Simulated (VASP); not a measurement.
# Co (P6_3/mmc) in VASP: single point with PBE

Aim: the single point of Co with PBE.

All numbers are computed with VASP 6.6.1; they aren't measurements. Logs are shortened: lines on timing, memory, paths and dates and some standing lists are left out, and cuts for length are marked.

### 1 The cell of the first run

It takes space group P6_3/mmc (No. 194, hexagonal). The conventional cell has a = 2.503 Å, b = 2.503 Å, c = 4.062 Å, α = 90.00°, β = 90.00°, γ = 120.00°. Within 3.3 Å of Co (site symmetry -6m2) lie 12 Co at 2.49 to 2.50 Å.

### 2 Single point, PBE, non-collinear spin, typed start

The input, INCAR:

```
SYSTEM = Co
PREC = Accurate
ENCUT = 540
EDIFF = 1E-6
ISMEAR = 0
SIGMA = 0.1
LREAL = .False.
LASPH = .True.
NELM = 300
ALGO = All
ISIF = 2
LWAVE = .False.
LCHARG = .False.
LNONCOLLINEAR = .True.
MAGMOM = 1.776 0 0.295 -1.776 0 0.295
LORBIT = 11
LMAXMIX = 4
GGA = PE
NBANDS = 30
GGA_COMPAT = .False.
ISEARCH = 1
KPAR = 4
```

The input, KPOINTS:

```
regular mesh
0
Gamma
  4 4 2
  0 0 0
```

The input, POSCAR:

```
Co
1.0
    2.5027902893      0.0000000000      0.0000000000
   -1.2513951447      2.1674799706      0.0000000000
    0.0000000000      0.0000000000      4.0621674062
Co
2
Direct
    0.3333333330      0.6666666670      0.2500000000
    0.6666666670      0.3333333330      0.7500000000
```

Potentials or basis: VASP PAW PBE potentials, release 64 (Co).

Run with:

```
cat potpaw_PBE.64/Co/POTCAR > POTCAR
mpirun -np 4 vasp_ncl > vasp.out
```

OUTCAR:

```text
SYSTEM = Co
   PREC = Accurate
   ENCUT = 540
   EDIFF = 1E-6
   ISMEAR = 0
   LREAL = .False.
   LASPH = .True.
   NELM = 300
   ISIF = 2
   LNONCOLLINEAR = .True.
   LORBIT = 11
   GGA = PE

 ion  position               nearest neighbor table
   1  0.333  0.667  0.250-   2 2.49   2 2.49   2 2.49   2 2.49   2 2.49   2 2.49
   2  0.667  0.333  0.750-   1 2.49   1 2.49   1 2.49   1 2.49   1 2.49   1 2.49

  LATTYP: Found a hexagonal cell.
 ALAT       =     2.5027902893
 C/A-ratio  =     1.6230554448

  Lattice vectors:

 A1 = (   2.5027902893,   0.0000000000,   0.0000000000)
 A2 = (  -1.2513951447,   2.1674799706,   0.0000000000)
 A3 = (   0.0000000000,   0.0000000000,   4.0621674062)

Analysis of symmetry for initial positions (statically):
=====================================================================
 Subroutine PRICEL returns:
 Original cell was already a primitive cell.

 Routine SETGRP: Setting up the symmetry group for a
 hexagonal supercell.

 Subroutine GETGRP returns: Found 24 space group operations
 (whereof 12 operations were pure point group operations)
 out of a pool of 24 trial point group operations.

The static configuration has the point symmetry D_3d.
 The point group associated with its full space group is D_6h.

Analysis of symmetry for dynamics (positions and initial velocities):
=====================================================================
 Subroutine PRICEL returns:
 Original cell was already a primitive cell.

 Routine SETGRP: Setting up the symmetry group for a
 hexagonal supercell.

 Subroutine GETGRP returns: Found 24 space group operations
 (whereof 12 operations were pure point group operations)
 out of a pool of 24 trial point group operations.

The dynamic configuration has the point symmetry D_3d.
 The point group associated with its full space group is D_6h.

Analysis of structural, dynamic, and magnetic symmetry:
=====================================================================
 Subroutine PRICEL returns:
 Original cell was already a primitive cell.

 Routine SETGRP: Setting up the symmetry group for a
 hexagonal supercell.

 Subroutine GETGRP returns: Found  2 space group operations
 (whereof  1 operations were pure point group operations)
 out of a pool of 24 trial point group operations.

The overall configuration has the point symmetry C_1 .
 The point group associated with its full space group is C_2 .

 Subroutine INISYM returns: Found  2 space group operations
 (whereof  1 operations are pure point group operations),
 and found     1 'primitive' translations

----------------------------------------------------------------------------------------

                                     Primitive cell

  volume of cell :      22.0362

  direct lattice vectors                    reciprocal lattice vectors
     2.502790289  0.000000000  0.000000000     0.399554051  0.230682639  0.000000000
    -1.251395145  2.167479971  0.000000000     0.000000000  0.461365278  0.000000000
     0.000000000  0.000000000  4.062167406     0.000000000  0.000000000  0.246174000

  length of vectors
     2.502790289  2.502790289  4.062167406     0.461365278  0.461365278  0.246174000

  position of ions in fractional coordinates (direct lattice)
     0.333333333  0.666666667  0.250000000
     0.666666667  0.333333333  0.750000000

  ion indices of the primitive-cell ions
   primitive index   ion index
                 1           1
                 2           2

----------------------------------------------------------------------------------------

 KPOINTS: regular mesh

Automatic generation of k-mesh.
 Grid dimensions read from file:
 generate k-points for:    4    4    2

 Generating k-lattice:

  Cartesian coordinates                     Fractional coordinates (reciprocal lattice)
     0.099888513  0.057670660  0.000000000     0.250000000  0.000000000  0.000000000
     0.000000000  0.115341320  0.000000000     0.000000000  0.250000000  0.000000000
     0.000000000  0.000000000  0.123087000     0.000000000  0.000000000  0.500000000

  Length of vectors
     0.115341320  0.115341320  0.123087000

  Shift w.r.t. Gamma in fractional coordinates (k-lattice)
     0.000000000  0.000000000  0.000000000

 Subroutine IBZKPT returns following result:
 ===========================================

 Found     20 irreducible k-points:

 Following reciprocal coordinates:
            Coordinates               Weight
  0.000000  0.000000  0.000000      1.000000
  0.250000  0.000000  0.000000      2.000000
  0.000000  0.250000  0.000000      2.000000
 -0.250000  0.250000  0.000000      2.000000
  0.500000  0.000000  0.000000      1.000000
  0.000000  0.500000  0.000000      1.000000
[... 12 lines left out ...]
 -0.250000  0.500000  0.500000      2.000000
  0.500000  0.250000  0.500000      2.000000
   k-points           NKPTS =     20   k-points in BZ     NKDIM =     20   number of bands    NBANDS=     30
   number of dos      NEDOS =    301   number of ions     NIONS =      2
   total plane-waves  NPLWV =  12800
   dimension x,y,z NGX =    20 NGY =   20 NGZ =   32
   dimension x,y,z NGXF=    40 NGYF=   40 NGZF=   64
   ions per type =               2
   NGX,Y,Z   is equivalent  to a cutoff of  13.28, 13.28, 13.10 a.u.
   NGXF,Y,Z  is equivalent  to a cutoff of  26.57, 26.57, 26.19 a.u.
 SYSTEM =  Co
   PREC   = accura    normal or accurate (medium, high low for compatibility)
   ISTART =      0    job   : 0-new  1-cont  2-samecut
   ICHARG =      2    charge: 1-file 2-atom 10-const
   ISPIN  =      1    spin polarized calculation?
   LNONCOLLINEAR =      T non collinear calculations
   LSORBIT =      F    spin-orbit coupling
   LASPH  =      T    aspherical Exc in radial PAW
   ENCUT  =  540.0 eV  39.69 Ry    6.30 a.u.   4.74  4.74  7.70*2*pi/ulx,y,z
   NELM   =    300;   NELMIN=  2; NELMDL= -5     # of ELM steps
   EDIFF  = 0.1E-05   stopping-criterion for ELM
   LREAL  =      F    real-space projection
   EDIFFG = 0.1E-04   stopping-criterion for IOM
   NSW    =      0    number of steps for IOM
   IBRION =     -1    ionic relax: 0-MD 1-quasi-New 2-CG
   NFREE  =      0    steps in history (QN), initial steepest desc. (CG)
   ISIF   =      2    stress and relaxation
   ISYM   =      2    0-nonsym 1-usesym 2-fastsym
   POTIM  = 0.5000    time-step for ionic-motion
   TEBEG  =    0.0;   TEEND  =   0.0 temperature during run
   PSTRESS=    0.0 pullay stress
   NELECT =      18.0000    total number of electrons
   NUPDOWN=      -1.0000    fix difference up-down
   EMIN   =  10.00;   EMAX   =-10.00  energy-range for DOS
   EFERMI =   0.00;   METHOD = LEGACY
   ISMEAR =     0;   SIGMA  =   0.10  broadening in eV -4-tet -1-fermi 0-gaus
   EFERMI_NEDOS =   21; number of points for ismear=-14 and -15
   IALGO  =     58    algorithm
   IMIX   =      4    mixing-type and parameters
     AMIX     =   0.40;   BMIX     =  1.00
     AMIX_MAG =   1.60;   BMIX_MAG =  1.00
  volume/ion in A,a.u.               =      11.02        74.35
  Fermi-wavevector in a.u.,A,eV,Ry     =   1.530335  2.891914 31.863832  2.341926
  Thomas-Fermi vector in A             =   2.637832
   LORBIT       =     11    0 simple, 1 ext, 2 COOP (PROOUT), +10 PAW based schemes
   GGA     = PE    functional components
   LHFCALC =     F    Hartree Fock is set to
   AEXX    =    0.0000 exact exchange contribution
   IVDW    =     0    specifies the selected vdW correction
   LEPSILON=     F    determine dielectric tensor
   LRPA    =     F    only Hartree local field effects (RPA)
 Gauss-broadening in eV      SIGMA  =   0.10
  energy-cutoff  :      540.00
  volume of cell :       22.04
 maximum number of plane-waves:      1280
 NGX is ok and might be reduce to    20

 number of electron      17.9999996 magnetization       0.0000000      0.0000000      3.3728339

 number of electron      17.9999996 magnetization      -0.0000000     -0.0000000      3.3736981

 number of electron      17.9999996 magnetization      -0.0000000      0.0000000      3.3737476

 Free energy of the ion-electron system (eV)
  ---------------------------------------------------
  ext. energy  EPLUGINS =         0.00000000
  ---------------------------------------------------
  free energy    TOTEN  =       -14.04085218 eV

  energy without entropy =      -14.03102409  energy(sigma->0) =      -14.03593814

 E-fermi :  10.0618     XC(G=0): -13.3054

 val. band max:        9.9759380306   @ k =   0.0000   0.0000   0.0000
 cond. band min:      10.0753972983   @ k =   0.5000   0.5000   0.5000
 fundamental gap:      0.0994592677
 Fermi energy:        10.0618433573

 k-point     1 :       0.0000    0.0000    0.0000
  band No.  band energies     occupation
      1       1.2004      1.00000
      2       1.2408      1.00000
      3       4.9667      1.00000
      4       6.0022      1.00000
      5       7.4272      1.00000
      6       7.4968      1.00000
[... 22 lines left out ...]
     29      34.3739      0.00000
     30      34.3775      0.00000

 k-point     2 :       0.2500    0.0000    0.0000
  band No.  band energies     occupation
      1       3.1953      1.00000
      2       3.2826      1.00000
      3       5.7583      1.00000
      4       6.6255      1.00000
      5       6.8362      1.00000
      6       7.0109      1.00000
[... 22 lines left out ...]
     29      27.8466      0.00000
     30      28.1491      0.00000

 k-point     3 :       0.0000    0.2500    0.0000
  band No.  band energies     occupation
      1       3.1952      1.00000
      2       3.2827      1.00000
      3       5.7583      1.00000
      4       6.6260      1.00000
      5       6.8368      1.00000
      6       7.0108      1.00000
[... 22 lines left out ...]
     29      27.8454      0.00000
     30      28.1503      0.00000

 k-point     4 :      -0.2500    0.2500    0.0000
  band No.  band energies     occupation
      1       3.1954      1.00000
      2       3.2826      1.00000
      3       5.7583      1.00000
      4       6.6250      1.00000
      5       6.8361      1.00000
      6       7.0109      1.00000
[... 22 lines left out ...]
     29      27.8469      0.00000
     30      28.1488      0.00000

 k-point     5 :       0.5000    0.0000    0.0000
  band No.  band energies     occupation
      1       5.3696      1.00000
      2       5.3773      1.00000
      3       5.7064      1.00000
      4       6.2916      1.00000
      5       6.6195      1.00000
      6       6.9413      1.00000
[... 22 lines left out ...]
     29      22.6261      0.00000
     30      23.2172      0.00000
[... 394 lines left out ...]
     29      28.2103      0.00000
     30      28.2112      0.00000

 k-point    18 :       0.2500    0.2500    0.5000
  band No.  band energies     occupation
      1       5.7654      1.00000
      2       5.7654      1.00000
      3       6.7575      1.00000
      4       6.7575      1.00000
      5       6.7843      1.00000
      6       6.7843      1.00000
[... 22 lines left out ...]
     29      21.4066      0.00000
     30      21.4067      0.00000

 k-point    19 :      -0.2500    0.5000    0.5000
  band No.  band energies     occupation
      1       5.7652      1.00000
      2       5.7652      1.00000
      3       6.7577      1.00000
      4       6.7577      1.00000
      5       6.7845      1.00000
      6       6.7845      1.00000
[... 22 lines left out ...]
     29      21.4064      0.00000
     30      21.4064      0.00000

 k-point    20 :       0.5000    0.2500    0.5000
  band No.  band energies     occupation
      1       5.7650      1.00000
      2       5.7650      1.00000
      3       6.7576      1.00000
      4       6.7576      1.00000
      5       6.7847      1.00000
      6       6.7847      1.00000
[... 22 lines left out ...]
     29      21.4060      0.00000
     30      21.4060      0.00000

------------------------ aborting loop because EDIFF is reached ----------------------------------------

  FORCE on cell =-STRESS in cart. coord.  units (eV):
  Direction    XX          YY          ZZ          XY          YZ          ZX
  --------------------------------------------------------------------------------------
  -------------------------------------------------------------------------------------
  Total       -0.4652027     -0.4631129      0.0386521     -0.0002033      0.0000000      0.0000000
  in kB      -33.8232590    -33.6713134      2.8102564     -0.0147841      0.0000000      0.0000000
  external PRESSURE =     -21.5614387 kB  Pullay stress =       0.0000000 kB

 VOLUME and BASIS-vectors are now :
 -----------------------------------------------------------------------------
  energy-cutoff  :      540.00
  volume of cell :       22.04
      direct lattice vectors                 reciprocal lattice vectors
     2.502790289  0.000000000  0.000000000     0.399554051  0.230682639  0.000000000
    -1.251395145  2.167479971  0.000000000     0.000000000  0.461365278  0.000000000
     0.000000000  0.000000000  4.062167406     0.000000000  0.000000000  0.246174000

 POSITION                                       TOTAL-FORCE (eV/Angst)
 -----------------------------------------------------------------------------------
     -0.00000      1.44499      1.01554         0.000950      0.000126      0.000000
      1.25140      0.72249      3.04663        -0.000950     -0.000126      0.000000
 -----------------------------------------------------------------------------------
    total drift:                               -0.000000      0.000000     -0.001854

  FREE ENERGIE OF THE ION-ELECTRON SYSTEM (eV)
  ---------------------------------------------------
  free  energy   TOTEN  =       -14.0408521829 eV

  energy  without entropy=      -14.0310198434  energy(sigma->0) =      -14.03593601

 total charge

# of ion       s       p       d       tot
------------------------------------------
    1        0.486   0.493   7.269   8.248
    2        0.486   0.493   7.269   8.248
--------------------------------------------------
tot          0.972   0.986  14.538  16.496

 magnetization (x)

# of ion       s       p       d       tot
------------------------------------------
    1       -0.000  -0.000  -0.001  -0.001
    2        0.000   0.000   0.001   0.001
--------------------------------------------------
tot          0.000   0.000   0.000   0.000

 magnetization (y)

# of ion       s       p       d       tot
------------------------------------------
    1       -0.000  -0.000   0.000   0.000
    2        0.000   0.000  -0.000  -0.000
--------------------------------------------------
tot          0.000   0.000   0.000   0.000

 magnetization (z)

# of ion       s       p       d       tot
------------------------------------------
    1       -0.011  -0.036   1.748   1.700
    2       -0.011  -0.036   1.748   1.700
--------------------------------------------------
tot         -0.022  -0.073   3.495   3.400
```

It took 2.5 min on 4 MPI ranks of AMD EPYC 7R43 (Zen 3), shared host; peak memory 0.17 GiB.

What came out:

| Quantity | Value |
| --- | --- |
| Free energy | -14.0409 eV |
| Pressure | -2.2 GPa |
| Band gap on the k mesh | zero (bands 18 and 19 overlap by 2.16 eV) |
| Net moment | 3.37 μB per cell |
| Valence electrons inside the program's atomic spheres | Co 8.25 |

Moments on the atoms (μB; x, y, z):
```
Co  0.00 0.00 1.70
Co  0.00 0.00 1.70
```

Caveat: the k points lie up to 0.77 Å⁻¹ apart, too coarse for converged energies and pressures of a metal.

The gap in the log of VASP goes by the Fermi energy; the results here count the filled bands.